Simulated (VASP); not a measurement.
A run of VASP 6.6.1 is set up as follows.

File INCAR:

```
SYSTEM = Cu4HO5
PREC = Accurate
ENCUT = 520
EDIFF = 1E-7
ISMEAR = 0
SIGMA = 0.1
LREAL = .FALSE.
LASPH = .TRUE.
NELM = 60
ALGO = Normal
ISIF = 2
LWAVE = .FALSE.
LCHARG = .FALSE.
LDIPOL = .TRUE.
IDIPOL = 3
DIPOL = 0.5 0.5 0.494
GGA = PS
NBANDS = 48
```

Contents of KPOINTS:

```
Automatic mesh
0
G
  10 10 1
  0 0 0
```

File POSCAR:

```
Cu4HO5
1.0
    2.8941129938      0.0000000000      0.0000000000
    0.0116739599      2.8940894491      0.0000000000
    0.0000000000      0.0000000000     28.7910424567
O Cu H
5 4 1
Direct
    0.5000182939      0.5000980343      0.2952307133
    0.5002143625      0.5001346221      0.3836614165
    0.5003142411      0.5015681476      0.4723201455
    0.5072151106      0.5013072023      0.5603769745
    0.0053942200      0.4839525086      0.6652160364
    0.5001163282      0.0001163282      0.3394460648
    0.0002326564      0.5002326564      0.4278767681
    0.5034170144      0.0006282033      0.5162740482
    0.0074505173      0.4853587081      0.6036058924
    0.0033803343      0.1648359949      0.6775597268
```

Potentials or basis: VASP PAW PBE potentials, release 64 (O, Cu, H).

Run with:

```console
$ cat potpaw_PBE.64/O/POTCAR potpaw_PBE.64/Cu/POTCAR potpaw_PBE.64/H/POTCAR > POTCAR
$ mpirun -np 1 vasp_std > vasp.out
```

Predict the band gap on the k mesh.

zero (an odd number of electrons rules out a gap without spin polarisation).

Estimate the largest force.

2.198 eV/Å.

Forces in eV/Å, atoms in the order of the input:
```
O    0.001  0.000  2.198
O   -0.001 -0.007 -0.256
O   -0.002  0.005 -0.007
O   -0.002 -0.010  0.002
O    0.000  0.100  0.053
Cu  -0.002  0.001 -1.953
Cu   0.003  0.011 -0.048
Cu   0.004  0.005  0.000
Cu  -0.002  0.008 -0.055
H    0.002 -0.113  0.067
```

Caveat: the PAW data sets were made with another functional, which shifts forces and pressure a little; an odd number of electrons without spin polarisation forces a metal; a magnetic or distorted state may lie lower; semilocal functionals often make such compounds metallic where correlation or magnetic order opens a gap, which also shifts bond lengths. With open d or f shells a metallic result of PBEsol can be an artefact of self-interaction; +U or a hybrid may open a gap.

Time and hardware: the PBEsol single point behind this (10 atoms in its input) took 32 min of wall time on one MPI rank of Intel Xeon Platinum 8259CL (Skylake/Cascade Lake). The host was shared with other jobs, which can slow a run.
